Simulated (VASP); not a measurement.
# CdF2 (Fm-3m) in VASP: electric field gradients with PBE

Aim: the electric field gradients of CdF2 with PBE.

Program: VASP 6.6.1. These are calculated values, not measurements. Logs are shortened: lines on timing, memory, paths and dates and some standing lists are left out, and cuts for length are marked.

### 1 The cell of the first run

It takes space group Fm-3m (No. 225, cubic). Conventional cell: a = 5.388 Å, b = 5.388 Å, c = 5.388 Å, α = 90.00°, β = 90.00°, γ = 90.00°. Within 3.1 Å of Cd (site symmetry m-3m) lie 8 F at 2.33 Å. F (site symmetry -43m) has 4 Cd at 2.33 Å and 6 F at 2.69 Å within 3.1 Å.

### 2 Electric field gradients, PBE

INCAR

```
SYSTEM = CdF2
PREC = Accurate
ENCUT = 520
EDIFF = 1E-8
ISMEAR = -1
SIGMA = 0.03
LREAL = .FALSE.
LASPH = .TRUE.
NELM = 120
ALGO = Normal
ISIF = 2
LWAVE = .FALSE.
LCHARG = .FALSE.
GGA = PE
LEFG = .TRUE.
NBANDS = 20
GGA_COMPAT = .FALSE.
```

KPOINTS

```
regular mesh
0
G
  10 10 10
  0 0 0
```

POSCAR

```
CdF2
1.0
    0.0000000000      2.6940000000      2.6940000000
    2.6940000000      0.0000000000      2.6940000000
    2.6940000000      2.6940000000      0.0000000000
Cd F
1 2
Direct
    0.0000000000      0.0000000000      0.0000000000
    0.2500000000      0.2500000000      0.2500000000
    0.7500000000      0.7500000000      0.7500000000
```

Potentials or basis: VASP PAW PBE potentials, release 64 (Cd, F).

Run with:

```bash
> cat potpaw_PBE.64/Cd/POTCAR potpaw_PBE.64/F/POTCAR > POTCAR
> mpirun -np 1 vasp_std > vasp.out
```

OUTCAR:

```text
SYSTEM = CdF2
   PREC = Accurate
   ENCUT = 520
   EDIFF = 1E-8
   ISMEAR = -1
   LREAL = .FALSE.
   LASPH = .TRUE.
   NELM = 120
   ISIF = 2
   GGA = PE

 ion  position               nearest neighbor table
   1  0.000  0.000  0.000-   3 2.33   3 2.33   3 2.33   2 2.33   3 2.33   2 2.33   2 2.33   2 2.33

   2  0.250  0.250  0.250-   1 2.33   1 2.33   1 2.33   1 2.33
   3  0.750  0.750  0.750-   1 2.33   1 2.33   1 2.33   1 2.33

  LATTYP: Found a face centered cubic cell.
 ALAT       =     5.3880000000

  Lattice vectors:

 A1 = (   0.0000000000,   2.6940000000,   2.6940000000)
 A2 = (   2.6940000000,   0.0000000000,   2.6940000000)
 A3 = (   2.6940000000,   2.6940000000,   0.0000000000)

Analysis of symmetry for initial positions (statically):
=====================================================================
 Subroutine PRICEL returns:
 Original cell was already a primitive cell.

 Routine SETGRP: Setting up the symmetry group for a
 face centered cubic supercell.

 Subroutine GETGRP returns: Found 48 space group operations
 (whereof 48 operations were pure point group operations)
 out of a pool of 48 trial point group operations.

The static configuration has the point symmetry O_h .

Analysis of symmetry for dynamics (positions and initial velocities):
=====================================================================
 Subroutine PRICEL returns:
 Original cell was already a primitive cell.

 Routine SETGRP: Setting up the symmetry group for a
 face centered cubic supercell.

 Subroutine GETGRP returns: Found 48 space group operations
 (whereof 48 operations were pure point group operations)
 out of a pool of 48 trial point group operations.

The dynamic configuration has the point symmetry O_h .

 Subroutine INISYM returns: Found 48 space group operations
 (whereof 48 operations are pure point group operations),
 and found     1 'primitive' translations

----------------------------------------------------------------------------------------

                                     Primitive cell

  volume of cell :      39.1041

  direct lattice vectors                    reciprocal lattice vectors
     0.000000000  2.694000000  2.694000000    -0.185597624  0.185597624  0.185597624
     2.694000000  0.000000000  2.694000000     0.185597624 -0.185597624  0.185597624
     2.694000000  2.694000000  0.000000000     0.185597624  0.185597624 -0.185597624

  length of vectors
     3.809891337  3.809891337  3.809891337     0.321464515  0.321464515  0.321464515

  position of ions in fractional coordinates (direct lattice)
     0.000000000  0.000000000  0.000000000
     0.250000000  0.250000000  0.250000000
     0.750000000  0.750000000  0.750000000

  ion indices of the primitive-cell ions
   primitive index   ion index
                 1           1
                 2           2
                 3           3

----------------------------------------------------------------------------------------

 KPOINTS: regular mesh

Automatic generation of k-mesh.
 Grid dimensions read from file:
 generate k-points for:   10   10   10

 Generating k-lattice:

  Cartesian coordinates                     Fractional coordinates (reciprocal lattice)
    -0.018559762  0.018559762  0.018559762     0.100000000  0.000000000  0.000000000
     0.018559762 -0.018559762  0.018559762     0.000000000  0.100000000  0.000000000
     0.018559762  0.018559762 -0.018559762     0.000000000  0.000000000  0.100000000

  Length of vectors
     0.032146452  0.032146452  0.032146452

  Shift w.r.t. Gamma in fractional coordinates (k-lattice)
     0.000000000  0.000000000  0.000000000

 Subroutine IBZKPT returns following result:
 ===========================================

 Found     47 irreducible k-points:

 Following reciprocal coordinates:
            Coordinates               Weight
  0.000000  0.000000  0.000000      1.000000
  0.100000  0.000000  0.000000      8.000000
  0.200000  0.000000  0.000000      8.000000
  0.300000  0.000000  0.000000      8.000000
  0.400000  0.000000  0.000000      8.000000
  0.500000  0.000000  0.000000      4.000000
[... 16 lines left out ...]
  0.300000  0.300000  0.000000      6.000000
  0.400000  0.300000  0.000000     24.000000
 [... further k-points ...]
   k-points           NKPTS =     47   k-points in BZ     NKDIM =     47   number of bands    NBANDS=     20
   number of dos      NEDOS =    301   number of ions     NIONS =      3
   total plane-waves  NPLWV =  21952
   dimension x,y,z NGX =    28 NGY =   28 NGZ =   28
   dimension x,y,z NGXF=    56 NGYF=   56 NGZF=   56
   ions per type =               1   2
   NGX,Y,Z   is equivalent  to a cutoff of  12.22, 12.22, 12.22 a.u.
   NGXF,Y,Z  is equivalent  to a cutoff of  24.44, 24.44, 24.44 a.u.
 SYSTEM =  CdF2
   PREC   = accura    normal or accurate (medium, high low for compatibility)
   ISTART =      0    job   : 0-new  1-cont  2-samecut
   ICHARG =      2    charge: 1-file 2-atom 10-const
   ISPIN  =      1    spin polarized calculation?
   LNONCOLLINEAR =      F non collinear calculations
   LSORBIT =      F    spin-orbit coupling
   LASPH  =      T    aspherical Exc in radial PAW
   ENCUT  =  520.0 eV  38.22 Ry    6.18 a.u.   7.08  7.08  7.08*2*pi/ulx,y,z
   NELM   =    120;   NELMIN=  2; NELMDL= -5     # of ELM steps
   EDIFF  = 0.1E-07   stopping-criterion for ELM
   LREAL  =      F    real-space projection
   EDIFFG = 0.1E-06   stopping-criterion for IOM
   NSW    =      0    number of steps for IOM
   IBRION =     -1    ionic relax: 0-MD 1-quasi-New 2-CG
   NFREE  =      0    steps in history (QN), initial steepest desc. (CG)
   ISIF   =      2    stress and relaxation
   ISYM   =      2    0-nonsym 1-usesym 2-fastsym
   POTIM  = 0.5000    time-step for ionic-motion
   TEBEG  =    0.0;   TEEND  =   0.0 temperature during run
   PSTRESS=    0.0 pullay stress
   NELECT =      26.0000    total number of electrons
   NUPDOWN=      -1.0000    fix difference up-down
   EMIN   =  10.00;   EMAX   =-10.00  energy-range for DOS
   EFERMI =   0.00;   METHOD = LEGACY
   ISMEAR =    -1;   SIGMA  =   0.03  broadening in eV -4-tet -1-fermi 0-gaus
   EFERMI_NEDOS =   21; number of points for ismear=-14 and -15
   IALGO  =     38    algorithm
   IMIX   =      4    mixing-type and parameters
     AMIX     =   0.40;   BMIX     =  1.00
     AMIX_MAG =   1.60;   BMIX_MAG =  1.00
  volume/ion in A,a.u.               =      13.03        87.96
  Fermi-wavevector in a.u.,A,eV,Ry     =   1.428867  2.700166 27.778468  2.041660
  Thomas-Fermi vector in A             =   2.548882
   LORBIT       =      0    0 simple, 1 ext, 2 COOP (PROOUT), +10 PAW based schemes
   GGA     = PE    functional components
   LHFCALC =     F    Hartree Fock is set to
   AEXX    =    0.0000 exact exchange contribution
   IVDW    =     0    specifies the selected vdW correction
   LEPSILON=     F    determine dielectric tensor
   LRPA    =     F    only Hartree local field effects (RPA)
 non-spin polarized calculation
  energy-cutoff  :      520.00
  volume of cell :       39.10
 maximum number of plane-waves:      1073
   NGX = 15   NGY = 15   NGZ = 15

 number of electron      25.9999990 magnetization

 Free energy of the ion-electron system (eV)
  ---------------------------------------------------
  ext. energy  EPLUGINS =         0.00000000
  ---------------------------------------------------
  free energy    TOTEN  =       -10.85936393 eV

  energy without entropy =      -10.85936393  energy(sigma->0) =      -10.85936393

 E-fermi :  -0.6393     XC(G=0): -10.4121

 val. band max:       -1.3187759815   @ k =  -0.3000   0.5000   0.2000
 cond. band min:       1.7564577504   @ k =   0.0000   0.0000   0.0000
 fundamental gap:      3.0752337320
 Fermi energy:        -0.6392728335

 k-point     1 :       0.0000    0.0000    0.0000
  band No.  band energies     occupation
      1     -22.1167      2.00000
      2     -21.0119      2.00000
      3      -6.9268      2.00000
      4      -6.9268      2.00000
      5      -6.9268      2.00000
      6      -5.7192      2.00000
[... 12 lines left out ...]
     19      18.5864      0.00000
     20      18.5864      0.00000
[... 507 lines left out ...]
 k-point    24 :       0.4000    0.3000    0.0000
  band No.  band energies     occupation
      1     -21.7358      2.00000
      2     -21.3252      2.00000
      3      -6.4357      2.00000
      4      -6.3032      2.00000
      5      -6.2248      2.00000
      6      -5.7360      2.00000
[... 12 lines left out ...]
     19      19.1366      0.00000
     20      19.4488      0.00000

 [... further k-points ...]
[... 5 lines left out ...]
  --------------------------------------------------------------------------------------
  -------------------------------------------------------------------------------------
  Total        1.5110526      1.5110526      1.5110526     -0.0000000      0.0000000      0.0000000
  in kB       61.9109395     61.9109395     61.9109395     -0.0000000      0.0000000      0.0000000
  external PRESSURE =      61.9109395 kB  Pullay stress =       0.0000000 kB

 VOLUME and BASIS-vectors are now :
 -----------------------------------------------------------------------------
  energy-cutoff  :      520.00
  volume of cell :       39.10
      direct lattice vectors                 reciprocal lattice vectors
     0.000000000  2.694000000  2.694000000    -0.185597624  0.185597624  0.185597624
     2.694000000  0.000000000  2.694000000     0.185597624 -0.185597624  0.185597624
     2.694000000  2.694000000  0.000000000     0.185597624  0.185597624 -0.185597624

 POSITION                                       TOTAL-FORCE (eV/Angst)
 -----------------------------------------------------------------------------------
      0.00000      0.00000      0.00000        -0.000000     -0.000000      0.000000
      1.34700      1.34700      1.34700        -0.000000     -0.000000     -0.000000
      4.04100      4.04100      4.04100         0.000000      0.000000      0.000000
 -----------------------------------------------------------------------------------
    total drift:                                0.000000      0.000000      0.000000

  FREE ENERGIE OF THE ION-ELECTRON SYSTEM (eV)
  ---------------------------------------------------
  free  energy   TOTEN  =       -10.8593639321 eV

  energy  without entropy=      -10.8593639321  energy(sigma->0) =      -10.85936393

 Electric field gradients (V/A^2)
---------------------------------------------------------------------
 ion       V_xx      V_yy      V_zz      V_xy      V_xz      V_yz
---------------------------------------------------------------------
   1       0.000    -0.000    -0.000    -0.002    -0.002    -0.002
   2       0.000     0.000     0.000     0.008     0.008     0.008
   3       0.000     0.000     0.000     0.008     0.008     0.008
---------------------------------------------------------------------

 Electric field gradients after diagonalization (V/A^2)
 (convention: |V_zz| > |V_xx| > |V_yy|)
----------------------------------------------------------------------
 ion       V_xx      V_yy      V_zz     asymmetry (V_yy - V_xx)/ V_zz
----------------------------------------------------------------------
   1       0.002     0.002    -0.004       0.000
   2      -0.008    -0.008     0.017       0.000
   3      -0.008    -0.008     0.017       0.000
----------------------------------------------------------------------

           NMR quadrupolar parameters

 Cq : quadrupolar parameter    Cq=e*Q*V_zz/h
 eta: asymmetry parameters     (V_yy - V_xx)/ V_zz
 Q  : nuclear electric quadrupole moment in mb (millibarn)
----------------------------------------------------------------------
 ion       Cq(MHz)       eta       Q (mb)
----------------------------------------------------------------------
   1      -0.000       0.000       1.000
   2       0.000       0.000       1.000
   3       0.000       0.000       1.000
----------------------------------------------------------------------
```

Wall time 39 s (1 thread of Intel Xeon 8481C, shared host); peak memory 0.18 GiB.

Results:

```
Free energy                             : -10.8594 eV
Pressure                                : 6.2 GPa
Band gap on the k mesh                  : 3.08 eV (least direct gap 3.57 eV)
Largest electric field gradient by atom : under 0.05 V/Å² on every atom
```

Caveat: the cell stands under pressure. Expect the measured gap to be larger: semilocal functionals such as PBE lack the derivative discontinuity.
